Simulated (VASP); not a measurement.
Here is a VASP 6.6.1 calculation.

Contents of INCAR:

```
PREC     = Accurate       # precision mode
ENCUT    = 520            # plane-wave cutoff, eV
EDIFF    = 1E-6           # SCF threshold, eV
ISMEAR   = 0              # smearing method
SIGMA    = 0.01           # smearing width, eV
LREAL    = F              # projectors in reciprocal space
LASPH    = T              # aspherical terms in the spheres
NELM     = 60             # most SCF steps
ALGO     = Normal         # electronic algorithm
ISIF     = 2              # what is computed and relaxed
LWAVE    = F              # write WAVECAR
LCHARG   = F              # write CHGCAR
NBANDS   = 16             # bands
```

The input KPOINTS:

```
Automatic mesh
0
Gamma
  10 10 10
```

The input POSCAR:

```
GaAs
1.0
    0.1073824567      2.8876543239      2.8876543239
    2.8876543239      0.1073824567      2.8876543239
    2.8876543239      2.8876543239      0.1073824567
Ga As
1 1
Direct
    0.0020675593      0.0020675593      0.0020675593
    0.2479324407      0.2479324407      0.2479324407
```

Potentials or basis: VASP PAW LDA potentials, release 64 (Ga_d, As).

Command:

```sh
$ cat potpaw_LDA.64/Ga_d/POTCAR potpaw_LDA.64/As/POTCAR > POTCAR
$ mpirun -np 1 vasp_std > vasp.out
```

Q: Estimate the largest force.

A: 0.007 eV/Å.

Q: Estimate the band gap on the k mesh.

A: 0.07 eV, direct.

Stress tensor (GPa, compression positive):
```
-1.91 -2.16 -2.16
-2.16 -1.91 -2.16
-2.16 -2.16 -1.91
```

A k mesh can miss the band edges.

The LDA single point behind this (2 atoms in its input) needed 31 s on one MPI rank of Intel Xeon Platinum 8559C (Emerald Rapids). The host was shared with other jobs, which can slow a run.
